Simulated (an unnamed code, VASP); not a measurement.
Cu: VASP beside the unnamed code

```
Cu
1.0
     0.00000    1.81447    1.81447
     1.81447    0.00000    1.81447
     1.81447    1.81447    0.00000
Cu
1
Direct
  0.00000 0.00000 0.00000
```

Alike in both runs: functional PBE; k mesh 20 × 20 × 20; occupations gaussian, width 0.1 eV; no spin polarisation.

The unnamed code relaxed the structure, and its values are those at the end. VASP's run is a single point on that final structure, the one shown.

|  | VASP | unnamed code |
| --- | --- | --- |
| version | VASP 6.6.1 | unnamed code |
| potentials or method | VASP PAW PBE potentials, release 64 (Cu) | scalar-relativistic, plane waves, PAW |
| plane-wave cutoff (eV) | 600 | 420 |
| valence electrons in the cell | 11 | 19 |

```tsv
	VASP	unnamed code	unnamed code less VASP
gap on the k mesh at the Fermi level (eV)	none	none	-
pressure (GPa)	0.7	0.0	-0.74
```

A gap of «none» marks a metal or a gap that the smearing closes. VASP's potentials hold 11 valence electrons a cell and the unnamed code's 19, so a difference there can come from the potentials and not from the codes.

Run times:

- unnamed code: 1.9 s of wall time on 4 threads of an Intel Xeon 6975P-C (Granite Rapids), started by `dft run input.yaml --threads 4 --pin off --max-ram 12288MiB --backend cpu --events-out ev --progress --plain --runs-dir out`.

Each run was timed once on a shared host, so it is rough. The unnamed code's time covers its whole relaxation, of 4 steps. The unnamed code was a development build.
